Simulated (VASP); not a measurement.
# GaN (Cm) in VASP: single point with PBE

Aim: the single point of GaN with PBE.

Everything below comes from runs of VASP 6.6.1. Logs are shortened: lines on timing, memory, paths and dates and some standing lists are left out, and cuts for length are marked.

## (1) The cell of the first run

Symmetry: Cm, No. 8, monoclinic system. The conventional cell has a = 5.571 Å, b = 3.216 Å, c = 8.356 Å, α = 90.00°, β = 109.47°, γ = 90.00°. Ga (site symmetry m) has 4 N at 1.97 Å within 2.6 Å. Within 2.6 Å of Ga (site symmetry m) lie 4 N at 1.97 Å. Within 2.6 Å of Ga (site symmetry m) lie 5 N at 1.97 to 2.54 Å. N (site symmetry m) has 5 Ga at 1.97 to 2.54 Å within 2.6 Å. Within 2.6 Å of N (site symmetry m) lie 4 Ga at 1.97 Å. Within 2.6 Å of N (site symmetry m) lie 4 Ga at 1.97 Å.

## (2) Single point, PBE

INCAR

```
  PREC = Accurate
  ENCUT = 520
  EDIFF = 1E-7
  ISMEAR = 0
  SIGMA = 0.05
  LREAL = False
  LASPH = True
  NELM = 100
  ALGO = Normal
  ISIF = 2
  LWAVE = False
  LCHARG = False
  GGA = PE
  ISYM = 0
  NBANDS = 36
```

KPOINTS

```
regular mesh
0
Gamma
  10 10 4
```

POSCAR

```
GaN
1.0
    2.2742384928     -2.2742384928      0.0000000000
    2.2742384928      0.0000000000     -2.2742384928
    5.6855962319      3.4113577391      4.5484769855
Ga N
3 3
Direct
    0.6041500000      0.0000000000      0.7917000000
    0.1041500000      0.3333333333      0.4583666667
    0.6041500000      0.6666666667      0.1250333333
    0.2291500000      0.6666666667      0.8750333333
    0.7291500000      0.0000000000      0.5417000000
    0.2291500000      0.3333333333      0.2083666667
```

Potentials or basis: VASP PAW PBE potentials, release 64 (Ga_d, N).

Run with:

```bash
> cat potpaw_PBE.64/Ga_d/POTCAR potpaw_PBE.64/N/POTCAR > POTCAR
> mpirun -np 1 vasp_std > vasp.out
```

OUTCAR:

```text
PREC = Accurate
   ENCUT = 520
   EDIFF = 1E-7
   ISMEAR = 0
   LREAL = False
   LASPH = True
   NELM = 100
   ISIF = 2
   GGA = PE
   ISYM = 0

 ion  position               nearest neighbor table
   1  0.604  0.000  0.792-   4 1.97   4 1.97   5 1.97   4 1.97   3 2.79
   2  0.104  0.333  0.458-   5 1.97   5 1.97   6 1.97   5 1.97
   3  0.604  0.667  0.125-   6 1.97   6 1.97   6 1.97   1 2.79
   4  0.229  0.667  0.875-   1 1.97   1 1.97   1 1.97
   5  0.729  0.000  0.542-   2 1.97   2 1.97   1 1.97   2 1.97
   6  0.229  0.333  0.208-   2 1.97   3 1.97   3 1.97   3 1.97

IMPORTANT INFORMATION: All symmetrisations will be switched off!
NOSYMM: (Re-)initialisation of all symmetry stuff for point group C_1.

----------------------------------------------------------------------------------------

                                     Primitive cell

  volume of cell :      70.5764

  direct lattice vectors                    reciprocal lattice vectors
     2.274238493 -2.274238493  0.000000000     0.109926906 -0.329780717  0.109926906
     2.274238493  0.000000000 -2.274238493     0.146569207  0.146569207 -0.293138415
     5.685596232  3.411357739  4.548476985     0.073284604  0.073284604  0.073284604

  length of vectors
     3.216258921  3.216258921  8.040647301     0.364586300  0.359019770  0.126932657

  position of ions in fractional coordinates (direct lattice)
     0.604150000  0.000000000  0.791700000
     0.104150000  0.333333333  0.458366667
     0.604150000  0.666666667  0.125033333
     0.229150000  0.666666667  0.875033333
     0.729150000  0.000000000  0.541700000
     0.229150000  0.333333333  0.208366667

  ion indices of the primitive-cell ions
   primitive index   ion index
                 1           1
                 2           2
                 3           3
                 4           4
                 5           5
                 6           6

----------------------------------------------------------------------------------------

 KPOINTS: regular mesh

Automatic generation of k-mesh.
 Grid dimensions read from file:
 generate k-points for:   10   10    4

 Generating k-lattice:

  Cartesian coordinates                     Fractional coordinates (reciprocal lattice)
     0.010992691 -0.032978072  0.010992691     0.100000000  0.000000000  0.000000000
     0.014656921  0.014656921 -0.029313841     0.000000000  0.100000000  0.000000000
     0.018321151  0.018321151  0.018321151     0.000000000  0.000000000  0.250000000

  Length of vectors
     0.036458630  0.035901977  0.031733164

  Shift w.r.t. Gamma in fractional coordinates (k-lattice)
     0.000000000  0.000000000  0.000000000

 -----------------------------------------------------------------------------
|                                                                             |
|           W    W    AA    RRRRR   N    N  II  N    N   GGGG   !!!           |
|           W    W   A  A   R    R  NN   N  II  NN   N  G    G  !!!           |
|           W    W  A    A  R    R  N N  N  II  N N  N  G       !!!           |
|           W WW W  AAAAAA  RRRRR   N  N N  II  N  N N  G  GGG   !            |
|           WW  WW  A    A  R   R   N   NN  II  N   NN  G    G                |
|           W    W  A    A  R    R  N    N  II  N    N   GGGG   !!!           |
|                                                                             |
|     Your reciprocal lattice and k-lattice belong to different lattice       |
|     classes:                                                                |
|                                                                             |
|        The reciprocal lattice is body-centered orthorhombic,                |
|        whereas your k-lattice is base-centered monoclinic.                  |
|                                                                             |
|     Results are often still useful ...                                      |
|                                                                             |
 -----------------------------------------------------------------------------

 WARNING: IBZKPT: internal override: KBLOWUP is changed to .FALSE.
      ... skipping the blow-up phase ...

 Subroutine IBZKPT returns following result:
 ===========================================

 Found    204 irreducible k-points:

 Following reciprocal coordinates:
            Coordinates               Weight
  0.000000  0.000000  0.000000      1.000000
  0.100000  0.000000  0.000000      2.000000
  0.200000  0.000000  0.000000      2.000000
  0.300000  0.000000  0.000000      2.000000
  0.400000  0.000000  0.000000      2.000000
  0.500000  0.000000  0.000000      1.000000
[... 16 lines left out ...]
 -0.400000  0.200000 -0.000000      2.000000
 -0.300000  0.200000  0.000000      2.000000
 [... further k-points ...]
   k-points           NKPTS =    204   k-points in BZ     NKDIM =    204   number of bands    NBANDS=     36
   number of dos      NEDOS =    301   number of ions     NIONS =      6
   total plane-waves  NPLWV =  34560
   dimension x,y,z NGX =    24 NGY =   24 NGZ =   60
   dimension x,y,z NGXF=    48 NGYF=   48 NGZF=  120
   ions per type =               3   3
   NGX,Y,Z   is equivalent  to a cutoff of  12.41, 12.41, 12.41 a.u.
   NGXF,Y,Z  is equivalent  to a cutoff of  24.81, 24.81, 24.81 a.u.
 SYSTEM =  unknown system
   PREC   = accura    normal or accurate (medium, high low for compatibility)
   ISTART =      0    job   : 0-new  1-cont  2-samecut
   ICHARG =      2    charge: 1-file 2-atom 10-const
   ISPIN  =      1    spin polarized calculation?
   LNONCOLLINEAR =      F non collinear calculations
   LSORBIT =      F    spin-orbit coupling
   LASPH  =      T    aspherical Exc in radial PAW
   ENCUT  =  520.0 eV  38.22 Ry    6.18 a.u.   5.98  5.98 14.95*2*pi/ulx,y,z
   NELM   =    100;   NELMIN=  2; NELMDL= -5     # of ELM steps
   EDIFF  = 0.1E-06   stopping-criterion for ELM
   LREAL  =      F    real-space projection
   EDIFFG = 0.1E-05   stopping-criterion for IOM
   NSW    =      0    number of steps for IOM
   IBRION =     -1    ionic relax: 0-MD 1-quasi-New 2-CG
   NFREE  =      0    steps in history (QN), initial steepest desc. (CG)
   ISIF   =      2    stress and relaxation
   ISYM   =      0    0-nonsym 1-usesym 2-fastsym
   POTIM  = 0.5000    time-step for ionic-motion
   TEBEG  =    0.0;   TEEND  =   0.0 temperature during run
   PSTRESS=    0.0 pullay stress
   NELECT =      54.0000    total number of electrons
   NUPDOWN=      -1.0000    fix difference up-down
   EMIN   =  10.00;   EMAX   =-10.00  energy-range for DOS
   EFERMI =   0.00;   METHOD = LEGACY
   ISMEAR =     0;   SIGMA  =   0.05  broadening in eV -4-tet -1-fermi 0-gaus
   EFERMI_NEDOS =   21; number of points for ismear=-14 and -15
   IALGO  =     38    algorithm
   IMIX   =      4    mixing-type and parameters
     AMIX     =   0.40;   BMIX     =  1.00
     AMIX_MAG =   1.60;   BMIX_MAG =  1.00
  volume/ion in A,a.u.               =      11.76        79.38
  Fermi-wavevector in a.u.,A,eV,Ry     =   1.497337  2.829557 30.504523  2.242019
  Thomas-Fermi vector in A             =   2.609238
   LORBIT       =      0    0 simple, 1 ext, 2 COOP (PROOUT), +10 PAW based schemes
   GGA     = PE    functional components
   LHFCALC =     F    Hartree Fock is set to
   AEXX    =    0.0000 exact exchange contribution
   IVDW    =     0    specifies the selected vdW correction
   LEPSILON=     F    determine dielectric tensor
   LRPA    =     F    only Hartree local field effects (RPA)
 non-spin polarized calculation
 Gauss-broadening in eV      SIGMA  =   0.05
  energy-cutoff  :      520.00
  volume of cell :       70.58
 maximum number of plane-waves:      1925
   NGX = 11   NGY = 11   NGZ = 29

 number of electron      53.9999962 magnetization

 Free energy of the ion-electron system (eV)
  ---------------------------------------------------
  ext. energy  EPLUGINS =         0.00000000
  ---------------------------------------------------
  free energy    TOTEN  =       -35.15770062 eV

  energy without entropy =      -35.15770062  energy(sigma->0) =      -35.15770062

 E-fermi :   5.6456     XC(G=0): -11.5784

 val. band max:        5.4464792249   @ k =   0.0000   0.0000   0.0000
 cond. band min:       6.0854612899   @ k =   0.0000   0.0000   0.0000
 fundamental gap:      0.6389820650
 Fermi energy:         5.6456426583

 k-point     1 :       0.0000    0.0000    0.0000
  band No.  band energies     occupation
      1     -10.7632      2.00000
      2     -10.0913      2.00000
      3      -9.6057      2.00000
      4      -8.9267      2.00000
      5      -8.9161      2.00000
      6      -8.7866      2.00000
[... 28 lines left out ...]
     35      15.2509      0.00000
     36      15.4118      0.00000

 k-point     2 :       0.1000    0.0000    0.0000
  band No.  band energies     occupation
      1     -10.6785      2.00000
      2     -10.0531      2.00000
      3      -9.5732      2.00000
      4      -8.9347      2.00000
      5      -8.9122      2.00000
      6      -8.7804      2.00000
[... 28 lines left out ...]
     35      15.0235      0.00000
     36      15.5331      0.00000

 k-point     3 :       0.2000    0.0000    0.0000
  band No.  band energies     occupation
      1     -10.4762      2.00000
      2      -9.9587      2.00000
      3      -9.4990      2.00000
      4      -8.9382      2.00000
      5      -8.8943      2.00000
      6      -8.7812      2.00000
[... 28 lines left out ...]
     35      14.8921      0.00000
     36      15.9106      0.00000

 k-point     4 :       0.3000    0.0000    0.0000
  band No.  band energies     occupation
      1     -10.2900      2.00000
      2      -9.8513      2.00000
      3      -9.4253      2.00000
      4      -8.9207      2.00000
      5      -8.8833      2.00000
      6      -8.7769      2.00000
[... 28 lines left out ...]
     35      15.1709      0.00000
     36      16.0153      0.00000

 k-point     5 :       0.4000    0.0000    0.0000
  band No.  band energies     occupation
      1     -10.2011      2.00000
      2      -9.7774      2.00000
      3      -9.3817      2.00000
      4      -8.9047      2.00000
      5      -8.8775      2.00000
      6      -8.7731      2.00000
[... 655 lines left out ...]
 k-point    22 :       0.5000    0.2000    0.0000
  band No.  band energies     occupation
      1     -10.1722      2.00000
      2      -9.7469      2.00000
      3      -9.3646      2.00000
      4      -8.8873      2.00000
      5      -8.8810      2.00000
      6      -8.7642      2.00000
[... 28 lines left out ...]
     35      14.9057      0.00000
     36      15.1542      0.00000

 k-point    23 :      -0.4000    0.2000   -0.0000
  band No.  band energies     occupation
      1     -10.1568      2.00000
      2      -9.7290      2.00000
      3      -9.3538      2.00000
      4      -8.8956      2.00000
      5      -8.8649      2.00000
      6      -8.7632      2.00000
[... 28 lines left out ...]
     35      14.7481      0.00000
     36      15.6723      0.00000

 k-point    24 :      -0.3000    0.2000    0.0000
  band No.  band energies     occupation
      1     -10.1756      2.00000
      2      -9.7461      2.00000
      3      -9.3580      2.00000
      4      -8.9037      2.00000
      5      -8.8643      2.00000
      6      -8.7677      2.00000
[... 28 lines left out ...]
     35      14.7268      0.00000
     36      15.4957      0.00000

 [... further k-points ...]
[... 5 lines left out ...]
  --------------------------------------------------------------------------------------
  -------------------------------------------------------------------------------------
  Total       -2.1727900     -2.1747542      2.7642207      1.5647168      1.1537788      1.1545254
  in kB      -49.3252248    -49.3698133     62.7514881     35.5211543     26.1923150     26.2092618
  external PRESSURE =     -11.9811834 kB  Pullay stress =       0.0000000 kB

 VOLUME and BASIS-vectors are now :
 -----------------------------------------------------------------------------
  energy-cutoff  :      520.00
  volume of cell :       70.58
      direct lattice vectors                 reciprocal lattice vectors
     2.274238493 -2.274238493  0.000000000     0.109926906 -0.329780717  0.109926906
     2.274238493  0.000000000 -2.274238493     0.146569207  0.146569207 -0.293138415
     5.685596232  3.411357739  4.548476985     0.073284604  0.073284604  0.073284604

 POSITION                                       TOTAL-FORCE (eV/Angst)
 -----------------------------------------------------------------------------------
      5.87527      1.32679      3.60103         0.016938      0.016889     -0.563187
      3.60103      1.32679      1.32679         0.202052      0.202002      0.318998
      3.60103     -0.94745     -0.94745        -0.074457     -0.074483      0.001862
      7.01239      2.46391      2.46391         0.207410      0.207373     -0.022816
      4.73815      0.18967      2.46391        -0.217748     -0.217699     -0.184554
      2.46391      0.18967      0.18967        -0.134194     -0.134083      0.449697
 -----------------------------------------------------------------------------------
    total drift:                                0.000303      0.000228      0.000726

  FREE ENERGIE OF THE ION-ELECTRON SYSTEM (eV)
  ---------------------------------------------------
  free  energy   TOTEN  =       -35.1577006210 eV

  energy  without entropy=      -35.1577006210  energy(sigma->0) =      -35.15770062
```

It took 3.1 min on 1 thread of Intel Xeon 6975P-C (Granite Rapids), shared host; peak memory 0.47 GiB.

What came out:

| Quantity | Value |
| --- | --- |
| Free energy | -35.1577 eV |
| Pressure | -1.2 GPa |
| Largest force | 0.564 eV/Å |
| Band gap on the k mesh | 0.64 eV, direct |

Forces in eV/Å, atoms in the order of the input:
```
Ga   0.017  0.017 -0.563
Ga   0.202  0.202  0.319
Ga  -0.074 -0.074  0.002
N    0.207  0.207 -0.023
N   -0.218 -0.218 -0.185
N   -0.134 -0.134  0.450
```

Stress tensor (GPa, compression positive):
```
-4.93  3.55  2.62
 3.55 -4.94  2.62
 2.62  2.62  6.28
```
